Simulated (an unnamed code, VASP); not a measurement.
One calculation of NaI, two programs

Contents of POSCAR:

```
NaI
1.0
    5.1507519752      0.0000000000      0.0000000000
   -2.5753759876      4.4606820591      0.0000000000
    0.0000000000      0.0000000000      7.9732331536
Na I
2 2
Direct
    0.3333333333      0.6666666667      0.3816083214
    0.6666666667      0.3333333333      0.8816083214
    0.3333333333      0.6666666667     -0.0084733914
    0.6666666667      0.3333333333      0.4915266086
```

File INCAR.step1:

```
PREC = Accurate
ENCUT = 520
ISMEAR = 0
SIGMA = 0.02
LREAL = F
LASPH = T
NELM = 100
NBANDS = 22
GGA = PE
ALGO = Normal
EDIFF = 1E-4
LWAVE = T
LCHARG = F
```

INCAR.step2

```
PREC = Accurate
ENCUT = 520
EDIFF = 1E-6
ISMEAR = 0
SIGMA = 0.02
LREAL = F
LASPH = T
NELM = 100
ALGO = Normal
ISIF = 2
LWAVE = F
LCHARG = F
METAGGA = R2SCAN
LMIXTAU = T
NBANDS = 22
ISTART = 1
```

Contents of KPOINTS:

```
Automatic mesh
0
Gamma
  6 6 4
```

Input for the unnamed code:

```yaml
crystal:
  lattice:
    - [5.1507519752, 0.0, 0.0]
    - [-2.5753759876, 4.4606820591, 0.0]
    - [0.0, 0.0, 7.9732331536]
  atoms:
    - { symbol: Na, position: [0.3333333333, 0.6666666667, 0.3816083214] }
    - { symbol: Na, position: [0.6666666667, 0.3333333333, 0.8816083214] }
    - { symbol: I, position: [0.3333333333, 0.6666666667, -0.0084733914] }
    - { symbol: I, position: [0.6666666667, 0.3333333333, 0.4915266086] }
basis:
  ecutwfc: 500
kpoints:
  mp_grid: { grid: [6, 6, 4] }
  band_path:
    path:
      - [[0.0, 0.0, 0.0], [0.5, 0.0, 0.0], [0.33333333, 0.33333333, 0.0], [0.0, 0.0, 0.0], [0.0, 0.0, 0.5], [0.5, 0.0, 0.5], [0.33333333, 0.33333333, 0.5], [0.0, 0.0, 0.5]]
      - [[0.5, 0.0, 0.5], [0.5, 0.0, 0.0]]
      - [[0.33333333, 0.33333333, 0.5], [0.33333333, 0.33333333, 0.0]]
    npoints: 14
hamiltonian:
  xc: r2scan
scf:
  occupations: { method: gaussian, width: 0.02 }
  n_extra_bands: 10
output:
  forces: true
  stress: true
  eigenvalues: true
  populations: true
  dos: { projected: true, de: 0.02, nscf_kmesh: { grid: [9, 9, 6] } }
  bader: true
  write_density: true
  write_potential: true
  elf: true
  volumetric_format: npy
```

Alike in both runs: task single point; functional r2SCAN; k mesh 6 × 6 × 4; occupations gaussian, width 0.02 eV; no spin polarisation.

|  | VASP | unnamed code |
| --- | --- | --- |
| version | VASP 6.6.1 | unnamed code |
| potentials or method | VASP PAW PBE potentials, release 64 (Na_pv, I) | scalar-relativistic, plane waves, PAW |
| plane-wave cutoff (eV) | 520 | 500 |
| valence electrons in the cell | 28 | 52 |

The unnamed code gave:

* gap on the k mesh at the Fermi level (eV): 4.30
* least direct gap on the mesh (eV): 4.30
* pressure (GPa): -0.3

Problem. Estimate VASP's values.

Solution. gap on the k mesh at the Fermi level (eV): 4.31; least direct gap on the mesh (eV): 4.31; pressure (GPa): -0.4.

VASP's potentials were made for PBE, not for r2SCAN. The functional is the same, so the differences come from potentials, cutoffs and numerics. VASP's potentials hold 28 valence electrons a cell and the unnamed code's 52, so a difference there can come from the potentials and not from the codes.

Neither program's run includes spin-orbit coupling.

How long it took:

|  | unnamed code | VASP |
| --- | --- | --- |
| wall time | 134 s | not given |
| run on | 1 thread | 1 core |
| processor | Arm Neoverse V2 | AMD EPYC 7R13 (Zen 3) |
| launch command | `dft run input.yaml --threads 1 --pin off --max-ram 2048MiB --backend cpu --events-out ev --progress --plain --runs-dir out` | `mpirun -np 1 vasp_std > vasp.out` |

Each run was timed once on a shared host, so it is rough. A time includes anything else that the run computed. The unnamed code was a development build.
